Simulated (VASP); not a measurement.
# Be2S (C2/m) in VASP: relaxation of cell and atoms with PBE

Aim: the relaxation of cell and atoms of Be2S with PBE.

All numbers are computed with VASP 6.6.1; they aren't measurements. Logs are shortened: lines on timing, memory, paths and dates and some standing lists are left out, and cuts for length are marked.

### 1 The cell of the first run

It takes space group C2/m (No. 12, monoclinic). The conventional cell has a = 3.972 Å, b = 3.817 Å, c = 5.816 Å, α = 90.00°, β = 104.71°, γ = 90.00°. Be (site symmetry 2/m) has 4 Be at 1.91 to 1.99 Å within 2.5 Å. Be (site symmetry 2/m) has 4 Be at 1.91 to 1.99 Å within 2.5 Å. S (site symmetry 2/m) has 8 S at 2.75 to 3.97 Å and 14 Be at 2.91 to 3.92 Å within 4.0 Å.

The cell was generated, and may not be a known phase.

### 2 Relaxation of cell and atoms, PBE

Contents of INCAR:

```
SYSTEM = Be2S
  PREC = Accurate
  ENCUT = 600
  EDIFF = 1E-7
  ISMEAR = 0
  SIGMA = 0.2
  LREAL = .False.
  LASPH = .True.
  NELM = 120
  ALGO = Normal
  ISIF = 3
  LWAVE = .False.
  LCHARG = .False.
  GGA = PE
  IBRION = 2
  NSW = 36
  EDIFFG = -0.08
  GGA_COMPAT = .False.
  NELMIN = 4
```

Contents of KPOINTS:

```
regular mesh
0
Gamma
  7 7 4
  0 0 0
```

Contents of POSCAR:

```
Be2S
1.0
    1.9862128400     -1.9084526900      0.0000000000
    1.9862128400      1.9084526900      0.0000000000
   -1.4768125700      0.0000000000      5.6257367000
Be S
2 1
Direct
    0.5000000000      0.5000000000      0.5000000000
    0.0000000000      0.0000000000      0.5000000000
    0.5000000000      0.5000000000      0.0000000000
```

Potentials or basis: VASP PAW PBE potentials, release 64 (Be, S).

Command:

```bash
$ cat potpaw_PBE.64/Be/POTCAR potpaw_PBE.64/S/POTCAR > POTCAR
$ mpirun -np 1 vasp_std > vasp.out
```

OUTCAR:

```text
SYSTEM = Be2S
   PREC = Accurate
   ENCUT = 600
   EDIFF = 1E-7
   ISMEAR = 0
   LREAL = .False.
   LASPH = .True.
   NELM = 120
   ISIF = 3
   GGA = PE
   IBRION = 2
   NSW = 36
   EDIFFG = -0.08
   NELMIN = 4

 ion  position               nearest neighbor table
   1  0.500  0.500  0.500-   2 1.91   2 1.91   2 1.99   2 1.99
   2  0.000  0.000  0.500-   1 1.91   1 1.91   1 1.99   1 1.99
   3  0.500  0.500  0.000-

  LATTYP: Found a base centered monoclinic cell.
 ALAT       =     3.9724256800
 B/A-ratio  =     0.9608500416
 C/A-ratio  =     1.4641801145
 COS(beta)  =    -0.2539072462

  Lattice vectors:

 A1 = (   1.9862128400,  -1.9084526900,   0.0000000000)
 A2 = (   1.9862128400,   1.9084526900,   0.0000000000)
 A3 = (  -1.4768125700,   0.0000000000,   5.6257367000)

Analysis of symmetry for initial positions (statically):
=====================================================================
 Subroutine PRICEL returns:
 Original cell was already a primitive cell.

 Routine SETGRP: Setting up the symmetry group for a
 base centered monoclinic supercell.

 Subroutine GETGRP returns: Found  4 space group operations
 (whereof  4 operations were pure point group operations)
 out of a pool of  4 trial point group operations.

The static configuration has the point symmetry C_2h.

Analysis of symmetry for dynamics (positions and initial velocities):
=====================================================================
 Subroutine PRICEL returns:
 Original cell was already a primitive cell.

 Routine SETGRP: Setting up the symmetry group for a
 base centered monoclinic supercell.

 Subroutine GETGRP returns: Found  4 space group operations
 (whereof  4 operations were pure point group operations)
 out of a pool of  4 trial point group operations.

The dynamic configuration has the point symmetry C_2h.

 Subroutine INISYM returns: Found  4 space group operations
 (whereof  4 operations are pure point group operations),
 and found     1 'primitive' translations

----------------------------------------------------------------------------------------

                                     Primitive cell

  volume of cell :      42.6498

  direct lattice vectors                    reciprocal lattice vectors
     1.986212840 -1.908452690  0.000000000     0.251735358 -0.261992347  0.066083068
     1.986212840  1.908452690  0.000000000     0.251735358  0.261992347  0.066083068
    -1.476812570  0.000000000  5.625736700     0.000000000  0.000000000  0.177754497

  length of vectors
     2.754493259  2.754493259  5.816346687     0.369293450  0.369293450  0.177754497

  position of ions in fractional coordinates (direct lattice)
     0.500000000  0.500000000  0.500000000
     0.000000000  0.000000000  0.500000000
     0.500000000  0.500000000  0.000000000

  ion indices of the primitive-cell ions
   primitive index   ion index
                 1           1
                 2           2
                 3           3

----------------------------------------------------------------------------------------

 KPOINTS: regular mesh

Automatic generation of k-mesh.
 Grid dimensions read from file:
 generate k-points for:    7    7    4

 Generating k-lattice:

  Cartesian coordinates                     Fractional coordinates (reciprocal lattice)
     0.035962194 -0.037427478  0.009440438     0.142857143 -0.000000000  0.000000000
     0.035962194  0.037427478  0.009440438    -0.000000000  0.142857143  0.000000000
     0.000000000  0.000000000  0.044438624     0.000000000  0.000000000  0.250000000

  Length of vectors
     0.052756207  0.052756207  0.044438624

  Shift w.r.t. Gamma in fractional coordinates (k-lattice)
     0.000000000  0.000000000  0.000000000

 Subroutine IBZKPT returns following result:
 ===========================================

 Found     60 irreducible k-points:

 Following reciprocal coordinates:
            Coordinates               Weight
  0.000000  0.000000  0.000000      1.000000
  0.142857 -0.000000  0.000000      4.000000
  0.285714  0.000000  0.000000      4.000000
  0.428571 -0.000000  0.000000      4.000000
  0.142857  0.142857  0.000000      2.000000
  0.285714  0.142857  0.000000      4.000000
[... 16 lines left out ...]
 -0.142857  0.000000  0.250000      4.000000
  0.142857  0.142857  0.250000      2.000000
 [... further k-points ...]
   k-points           NKPTS =     60   k-points in BZ     NKDIM =     60   number of bands    NBANDS=      9
   number of dos      NEDOS =    301   number of ions     NIONS =      3
   total plane-waves  NPLWV =  27648
   dimension x,y,z NGX =    24 NGY =   24 NGZ =   48
   dimension x,y,z NGXF=    48 NGYF=   48 NGZF=   96
   ions per type =               2   1
   NGX,Y,Z   is equivalent  to a cutoff of  14.49, 14.49, 13.72 a.u.
   NGXF,Y,Z  is equivalent  to a cutoff of  28.97, 28.97, 27.44 a.u.
 SYSTEM =  Be2S
   PREC   = accura    normal or accurate (medium, high low for compatibility)
   ISTART =      0    job   : 0-new  1-cont  2-samecut
   ICHARG =      2    charge: 1-file 2-atom 10-const
   ISPIN  =      1    spin polarized calculation?
   LNONCOLLINEAR =      F non collinear calculations
   LSORBIT =      F    spin-orbit coupling
   LASPH  =      T    aspherical Exc in radial PAW
   ENCUT  =  600.0 eV  44.10 Ry    6.64 a.u.   5.50  5.50 11.62*2*pi/ulx,y,z
   NELM   =    120;   NELMIN=  4; NELMDL= -5     # of ELM steps
   EDIFF  = 0.1E-06   stopping-criterion for ELM
   LREAL  =      F    real-space projection
   EDIFFG = -.8E-01   stopping-criterion for IOM
   NSW    =     36    number of steps for IOM
   IBRION =      2    ionic relax: 0-MD 1-quasi-New 2-CG
   NFREE  =      1    steps in history (QN), initial steepest desc. (CG)
   ISIF   =      3    stress and relaxation
   ISYM   =      2    0-nonsym 1-usesym 2-fastsym
   POTIM  = 0.5000    time-step for ionic-motion
   TEBEG  =    0.0;   TEEND  =   0.0 temperature during run
   PSTRESS=    0.0 pullay stress
   NELECT =      10.0000    total number of electrons
   NUPDOWN=      -1.0000    fix difference up-down
   EMIN   =  10.00;   EMAX   =-10.00  energy-range for DOS
   EFERMI =   0.00;   METHOD = LEGACY
   ISMEAR =     0;   SIGMA  =   0.20  broadening in eV -4-tet -1-fermi 0-gaus
   EFERMI_NEDOS =   21; number of points for ismear=-14 and -15
   IALGO  =     38    algorithm
   IMIX   =      4    mixing-type and parameters
     AMIX     =   0.40;   BMIX     =  1.00
     AMIX_MAG =   1.60;   BMIX_MAG =  1.00
  volume/ion in A,a.u.               =      14.22        95.94
  Fermi-wavevector in a.u.,A,eV,Ry     =   1.009491  1.907662 13.865329  1.019073
  Thomas-Fermi vector in A             =   2.142423
   LORBIT       =      0    0 simple, 1 ext, 2 COOP (PROOUT), +10 PAW based schemes
   GGA     = PE    functional components
   LHFCALC =     F    Hartree Fock is set to
   AEXX    =    0.0000 exact exchange contribution
   IVDW    =     0    specifies the selected vdW correction
   LEPSILON=     F    determine dielectric tensor
   LRPA    =     F    only Hartree local field effects (RPA)
 conjugate gradient relaxation of ions
 non-spin polarized calculation
 Gauss-broadening in eV      SIGMA  =   0.20
  energy-cutoff  :      600.00
  volume of cell :       42.65
 maximum number of plane-waves:      1442
 NGX is ok and might be reduce to    24

--------------------------------------- Ionic step        1  -------------------------------------------

 number of electron      10.0000000 magnetization

 Free energy of the ion-electron system (eV)
  ---------------------------------------------------
  ext. energy  EPLUGINS =         0.00000000
  ---------------------------------------------------
  free energy    TOTEN  =        -8.97073898 eV

  energy without entropy =       -8.92874023  energy(sigma->0) =       -8.94973960

------------------------ aborting loop because EDIFF is reached ----------------------------------------

  FORCE on cell =-STRESS in cart. coord.  units (eV):
  Direction    XX          YY          ZZ          XY          YZ          ZX
  --------------------------------------------------------------------------------------
  -------------------------------------------------------------------------------------
  Total       -1.4395901      2.8424106     -1.8181651      0.0000000      0.0000000      0.3005994
  in kB      -54.0795238    106.7777635    -68.3010401      0.0000000      0.0000000     11.2922918
  external PRESSURE =      -5.2009335 kB  Pullay stress =       0.0000000 kB
[... 92 lines left out ...]
  FREE ENERGIE OF THE ION-ELECTRON SYSTEM (eV)
  ---------------------------------------------------
  free  energy   TOTEN  =        -9.0883804886 eV

  energy  without entropy=       -9.0540931381  energy(sigma->0) =       -9.07123681

 E-fermi :   6.3484     XC(G=0): -10.1363

 val. band max:        6.3421460331   @ k =   0.4286   0.2857   0.5000
 cond. band min:       6.3763307680   @ k =   0.4286   0.4286   0.2500
 fundamental gap:      0.0341847349
 Fermi energy:         6.3484057993

 k-point     1 :       0.0000    0.0000    0.0000
  band No.  band energies     occupation
      1      -9.3327      2.00000
      2      -0.4765      2.00000
      3       2.7713      2.00000
      4       4.5586      2.00000
      5       4.8288      2.00000
      6       7.8139      0.00000
      7       9.5647      0.00000
      8      11.3343      0.00000
      9      12.2159      0.00000
[... 265 lines left out ...]
 k-point    24 :       0.1429    0.1429    0.2500
  band No.  band energies     occupation
      1      -8.5674      2.00000
      2      -2.4815      2.00000
      3       1.7220      2.00000
      4       2.8807      2.00000
      5       6.4846      0.33536
      6       8.6812      0.00000
      7       8.7406      0.00000
      8      13.2775      0.00000
      9      15.5620      0.00000

 [... further k-points ...]

[... ionic steps 4 to 31 ...]

--------------------------------------- Ionic step       32  -------------------------------------------

 number of electron      10.0000000 magnetization

------------------------ aborting loop because EDIFF is reached ----------------------------------------
[... 69 lines left out ...]
--------------------------------------- Ionic step       34  -------------------------------------------

 number of electron       9.9999999 magnetization

 Free energy of the ion-electron system (eV)
  ---------------------------------------------------
  ext. energy  EPLUGINS =         0.00000000
  ---------------------------------------------------
  free energy    TOTEN  =       -10.28496890 eV

  energy without entropy =      -10.26715100  energy(sigma->0) =      -10.27605995

 E-fermi :   5.1155     XC(G=0):  -9.6943

 val. band max:        5.1096658639   @ k =   0.1429  -0.0000   0.5000
 cond. band min:       5.1174354651   @ k =  -0.2857   0.1429   0.5000
 fundamental gap:      0.0077696013
 Fermi energy:         5.1155258423

 k-point     1 :       0.0000    0.0000    0.0000
  band No.  band energies     occupation
      1      -9.7164      2.00000
      2      -1.1277      2.00000
      3       2.0105      2.00000
      4       2.9108      2.00000
      5       3.8918      2.00000
      6       6.4307      0.00000
      7       8.4532      0.00000
      8      10.4521      0.00000
      9      11.0069      0.00000
[... 265 lines left out ...]
 k-point    24 :       0.1429    0.1429    0.2500
  band No.  band energies     occupation
      1      -9.1013      2.00000
      2      -2.9711      2.00000
      3       0.8885      2.00000
      4       2.1447      2.00000
      5       5.5533      0.00196
      6       7.3315      0.00000
      7       7.8242      0.00000
      8      11.0803      0.00000
      9      13.7654      0.00000

 [... further k-points ...]
[... 5 lines left out ...]
  --------------------------------------------------------------------------------------
  -------------------------------------------------------------------------------------
  Total       -0.0701869      0.1683942     -0.1192910      0.0000000      0.0000000      0.0031213
  in kB       -2.7725507      6.6519749     -4.7122819      0.0000000      0.0000000      0.1232971
  external PRESSURE =      -0.2776192 kB  Pullay stress =       0.0000000 kB
[... 18 lines left out ...]
  FREE ENERGIE OF THE ION-ELECTRON SYSTEM (eV)
  ---------------------------------------------------
  free  energy   TOTEN  =       -10.2849689043 eV

  energy  without entropy=      -10.2671510009  energy(sigma->0) =      -10.27605995

 reached required accuracy - stopping structural energy minimisation
```

Run time: 6.6 min. Hardware: 1 thread of Intel Xeon (Emerald Rapids), shared host; peak memory 0.2 GiB.

Results:

```yaml
Free_energy: -10.2850 eV
Relaxed_volume: 13.52 Å³/atom
Relaxed_cell: a = 3.388 Å, b = 3.388 Å, c = 4.196 Å, α = 109.82°, β = 109.82°, γ = 99.02°
Space_group_after_relaxing_to_0.1_Å: Fmmm (No. 69)
Energy_gained_by_relaxing: 438.1 meV/atom
Ionic_steps: 34
Pressure_after_relaxing: 0.0 GPa
Band_gap_on_the_k_mesh: zero (bands 5 and 6 overlap by 2.42 eV)
```

Stress tensor (GPa, compression positive):
```
-0.28  0.00  0.01
 0.00  0.67  0.00
 0.01  0.00 -0.47
```

Step by step:
```csv
step,energy change (eV),largest force (eV/Å),pressure (GPa),volume (Å³)
1,0.0000,0.0000,-0.52,42.65
2,-0.1161,0.0000,-1.55,42.29
3,-0.1176,0.0000,-1.60,42.24
4,-0.1961,0.0000,-1.70,41.22
5,-0.4480,0.0000,0.53,37.79
6,0.7837,0.0000,50.85,29.20
7,-0.4866,0.0000,1.75,37.12
8,-0.5917,0.0000,15.34,33.41
9,-0.6165,0.0000,16.04,33.39
10,-0.6740,0.0000,18.17,33.31
11,-0.4237,0.0000,24.83,32.98
12,-0.6763,0.0000,18.59,33.29
13,-0.7326,0.0000,17.04,33.72
14,-0.8669,0.0000,12.94,35.05
15,-1.0051,0.0000,6.65,37.76
16,-1.0212,0.0000,4.48,39.01
17,-1.0764,0.0000,2.64,39.49
18,-1.1330,0.0000,-0.61,40.52
19,-1.1362,0.0000,-1.35,40.79
20,-1.1364,0.0000,-1.50,40.85
21,-1.1497,0.0000,-1.27,40.67
22,-1.1884,0.0000,-0.48,40.10
23,-1.2485,0.0000,1.69,38.88
24,-1.1082,0.0000,11.15,36.10
25,-1.2582,0.0000,2.55,38.48
26,-1.2612,0.0000,4.05,37.90
27,-1.2740,0.0000,3.67,38.17
28,-1.2796,0.0000,3.19,38.81
29,-1.2822,0.0000,3.27,38.60
30,-1.2957,0.0000,1.99,39.20
31,-1.3047,0.0000,-1.00,40.83
32,-1.3059,0.0000,-0.32,40.42
33,-1.3088,0.0000,-0.26,40.46
34,-1.3142,0.0000,-0.03,40.56
```

Final structure:
```
Be S
1.0
     2.18843   -2.57642   -0.22056
     2.18843    2.57642   -0.22056
    -1.82078    0.00000    3.78024
Be S
2 1
Direct
  0.50000 0.50000 0.50000
  0.00000 0.00000 0.50000
  0.50000 0.50000 0.00000
```

Caveat: a cell axis changed by over 15 % at a fixed basis, so the end point is rough.
